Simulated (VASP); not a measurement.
Write the native input for VASP 6.6.1 that does the following.

| Quantity | Value |
| --- | --- |
| Task | single point |
| Functional | PBE |
| Dispersion | D3(BJ) |
| Potentials or basis | VASP PAW PBE potentials, release 64 (Mo_sv, S) |
| Cutoff | 520 eV |
| k mesh | 10 × 10 × 2 |
| Occupations | gaussian, width 0.05 eV |
| Spin | no spin polarisation |
| Dipole correction | no |
| Further INCAR settings | ALGO = Normal; EDIFF = 1e-07; NBANDS = 49 |

The structure of MoS2 lies in POSCAR:

```
MoS2
1.0
   -1.5764743774     -2.7305337185      0.0000000000
    1.5764743774     -2.7305337185      0.0000000000
    0.0000000000      0.0000000000     22.4896049492
Mo S
3 6
Direct
    1.0000000000      1.0000000000      0.6666167781
    0.3333333333      0.3333333333      0.1333450735
    0.6666666667      0.6666666667      0.3999809258
    1.0000000000      1.0000000000      0.4694730454
    0.3333333333      0.3333333333      0.7361088977
    0.6666666667      0.6666666667      0.2028371931
    1.0000000000      1.0000000000      0.3304206958
    0.3333333333      0.3333333333      0.5970565481
    0.6666666667      0.6666666667      0.0637848435
```

This cell differs from its parent crystal: the distance across one plane changed.

These files were run (other wordings do the same):

INCAR

```
  PREC = Accurate
  ENCUT = 520
  EDIFF = 1E-7
  ISMEAR = 0
  SIGMA = 0.05
  LREAL = False
  LASPH = True
  NELM = 60
  ALGO = Normal
  ISIF = 2
  LWAVE = False
  LCHARG = False
  GGA = PE
  IVDW = 12
  NBANDS = 49
```

KPOINTS

```
regular mesh
0
Gamma
  10 10 2
```

Potentials or basis: VASP PAW PBE potentials, release 64 (Mo_sv, S).

The run is started by

```console
$ cat potpaw_PBE.64/Mo_sv/POTCAR potpaw_PBE.64/S/POTCAR > POTCAR
$ mpirun -np 1 vasp_std > vasp.out
```

Results of the run:

The pressure is 0.0 GPa and the largest force is 0.066 eV/Å. The band gap on the k mesh is 1.02 eV (least direct gap 1.89 eV) and the dispersion energy per atom is -0.402 eV.

Caveat: the cell differs from its parent crystal (the distance across one plane changed).

Wall time 3.5 min on 1 thread of AMD EPYC 9R45 96-Core Processor (Zen 5), with other jobs on the host, peak memory 0.38 GiB.
